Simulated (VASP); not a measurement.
Write the native input for VASP 6.6.1 that does the following.

```
Task                   : relaxation of shape and atoms at fixed volume
Functional             : PBE
Potentials or basis    : VASP PAW PBE potentials, release 64 (Cd, Se)
Cutoff                 : 600 eV
k mesh                 : 10 × 10 × 6
Occupations            : gaussian, width 0.05 eV
Spin                   : no spin polarisation
Dipole correction      : no
Further INCAR settings : ALGO = Normal; EDIFF = 1e-06; IBRION = 2; EDIFFG = -0.01; NSW = 60; ISIF = 4
```

The structure of CdSe lies in POSCAR:

```
CdSe
1.0
    4.3241076660      0.0000000000      0.0000000000
   -2.1620538330      3.7447870875      0.0000000000
    0.0000000000      0.0000000000      7.0577254925
Cd Se
2 2
Direct
    0.6666666667      0.3333333333     -0.0003929495
    0.3333333333      0.6666666667      0.4996070505
    0.6666666667      0.3333333333      0.3753929495
    0.3333333333      0.6666666667      0.8753929495
```

The input as run:

INCAR

```
SYSTEM = CdSe
ALGO     = Normal         ! electronic algorithm
EDIFF    = 1E-6           ! SCF threshold, eV
EDIFFG   = -0.01          ! ionic threshold
ENCUT    = 600            ! plane-wave cutoff, eV
GGA      = PE             ! functional
IBRION   = 2              ! ionic algorithm
ISIF     = 4              ! what is computed and relaxed
ISMEAR   = 0              ! smearing method
LASPH    = .TRUE.         ! aspherical terms in the spheres
LCHARG   = .FALSE.        ! write CHGCAR
LREAL    = .FALSE.        ! projectors in reciprocal space
LWAVE    = .FALSE.        ! write WAVECAR
NELM     = 100            ! most SCF steps
NSW      = 60             ! ionic steps
PREC     = Accurate       ! precision mode
SIGMA    = 0.05           ! smearing width, eV
```

KPOINTS

```
k-points
0
G
  10 10 6
  0 0 0
```

Potentials or basis: VASP PAW PBE potentials, release 64 (Cd, Se).

Launch:

```console
$ cat potpaw_PBE.64/Cd/POTCAR potpaw_PBE.64/Se/POTCAR > POTCAR
$ mpirun -np 1 vasp_std > vasp.out
```

It gave:

| Quantity | Value |
| --- | --- |
| Pressure after relaxing | 2.2 GPa |
| Largest force after relaxing | 0.005 eV/Å |
| Band gap on the k mesh | 0.63 eV |

Caveat: the relaxation stopped at its first step, so nothing moved; semilocal functionals underestimate gaps, and a narrow one can read as zero.

Run time: 72 s on 1 thread of Intel(R) Xeon(R) 6975P-C (Granite Rapids), on a shared host, peak memory 0.35 GiB.
